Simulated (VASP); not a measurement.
Input of a VASP 6.6.1 run:

Contents of INCAR:

```
SYSTEM = Al3Si
ALGO     = Normal         ! electronic algorithm
DIPOL    = 0.5 0.5 0.367
EDIFF    = 1E-6           ! SCF threshold, eV
ENCUT    = 400            ! plane-wave cutoff, eV
GGA      = PE             ! functional
GGA_COMPAT= .FALSE.      
IDIPOL   = 3            
ISIF     = 2              ! what is computed and relaxed
ISMEAR   = 0              ! smearing method
LASPH    = .TRUE.         ! aspherical terms in the spheres
LCHARG   = .FALSE.        ! write CHGCAR
LDIPOL   = .TRUE.       
LREAL    = .FALSE.        ! projectors in reciprocal space
LWAVE    = .FALSE.        ! write WAVECAR
NBANDS   = 14             ! bands
NELM     = 120            ! most SCF steps
NELMDL   = -8           
PREC     = Accurate       ! precision mode
SIGMA    = 0.1            ! smearing width, eV
```

KPOINTS

```
k-points
0
G
  9 9 1
  0 0 0
```

File POSCAR:

```
Al3Si
1.0
    2.8567582919      0.0000000000      0.0000000000
    0.0000000000      2.8567582919      0.0000000000
    0.0000000000      0.0000000000     19.6746954090
Al Si
3 1
Direct
    0.5000000000      0.5000000000      0.2033068323
    0.0000000000      0.0000000000      0.3092728581
    0.5000000000      0.5000000000      0.4154928571
    0.5000000000      0.6666666667      0.5395008951
```

Potentials or basis: VASP PAW PBE potentials, release 64 (Al, Si).

Run with:

```console
$ cat potpaw_PBE.64/Al/POTCAR potpaw_PBE.64/Si/POTCAR > POTCAR
$ mpirun -np 1 vasp_std > vasp.out
```

**Question.** What does it give for the band gap on the k mesh?

**Answer.** Zero (an odd number of electrons rules out a gap without spin polarisation).

**Question.** What does it give for the largest force?

**Answer.** 0.244 eV/Å.

Forces in eV/Å, atoms in the order of the input:
```
Al   0.000  0.004  0.016
Al   0.000  0.059  0.196
Al   0.000 -0.154 -0.189
Si   0.000  0.090 -0.022
```

The PBE single point behind this (4 atoms in its input) needed 68 s on one MPI rank of Intel Xeon 8481C. The host was shared with other jobs, which can slow a run.
